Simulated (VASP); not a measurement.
Wanted: the native input for a VASP 6.6.1 run.

```yaml
Task: single point
Functional: r2SCAN
Potentials_or_basis: VASP PAW PBE potentials, release 64 (Ta_sv_GW, N)
Cutoff: 770 eV
k_mesh: 6 × 6 × 9
Occupations: fermi-dirac, width 0.05 eV
Spin: no spin polarisation
Dipole_correction: no
Further_INCAR_settings: ALGO = Normal; EDIFF = 1e-06; NBANDS = 36
```

TaN:

```
Ta N
1.0
     5.20012    0.00000    0.00000
    -2.60006    4.50344    0.00000
     0.00000    0.00000    2.90983
Ta N
3 3
Direct
  0.00000 0.00000 0.00000
  0.66667 0.33333 0.50000
  0.33333 0.66667 0.50000
  0.00000 0.39251 0.00000
  0.60749 0.60749 0.00000
  0.39251 0.00000 0.00000
```

These files were run (other wordings do the same):

POSCAR

```
TaN
1.0
    5.2001245879      0.0000000000      0.0000000000
   -2.6000622939      4.5034399959      0.0000000000
    0.0000000000      0.0000000000      2.9098250546
Ta N
3 3
Direct
    0.0000000000      0.0000000000      0.0000000000
    0.6666666667      0.3333333333      0.5000000000
    0.3333333333      0.6666666667      0.5000000000
    0.0000000000      0.3925078875      0.0000000000
    0.6074921125      0.6074921125      0.0000000000
    0.3925078875      0.0000000000      0.0000000000
```

INCAR.step1

```
  PREC = Accurate
  ENCUT = 770
  ISMEAR = -1
  SIGMA = 0.05
  LREAL = False
  LASPH = True
  NELM = 120
  NBANDS = 36
  GGA = PE
  ALGO = Normal
  EDIFF = 1E-5
  LWAVE = True
  LCHARG = False
  GGA_COMPAT = False
```

INCAR.step2

```
  PREC = Accurate
  ENCUT = 770
  EDIFF = 1E-6
  ISMEAR = -1
  SIGMA = 0.05
  LREAL = False
  LASPH = True
  NELM = 120
  ALGO = Normal
  ISIF = 2
  LWAVE = False
  LCHARG = True
  METAGGA = R2SCAN
  LMIXTAU = True
  LELF = True
  LVHAR = True
  NBANDS = 36
  ISTART = 1
  GGA_COMPAT = False
```

KPOINTS

```
regular mesh
0
Gamma
  6 6 9
```

Potentials or basis: VASP PAW PBE potentials, release 64 (Ta_sv_GW, N).

Run with:

```bash
$ cat potpaw_PBE.64/Ta_sv_GW/POTCAR potpaw_PBE.64/N/POTCAR > POTCAR
$ cp INCAR.step1 INCAR
$ mpirun -np 1 vasp_std > vasp.out
$ cp INCAR.step2 INCAR
$ mpirun -np 1 vasp_std > vasp.out
```

Results of the run:

The pressure is 0.1 GPa, the largest force is 0.008 eV/Å and the band gap on the k mesh is zero (bands 27 and 28 overlap by 3.11 eV).

Caveat: the PAW data sets were made with another functional, which shifts forces and pressure a little; spin-orbit coupling is left out, which moves the levels of the heavy elements.

It took 9.1 min on 1 thread of AMD EPYC 7R13 Processor (Zen 3) (shared host), peak memory 0.31 GiB.
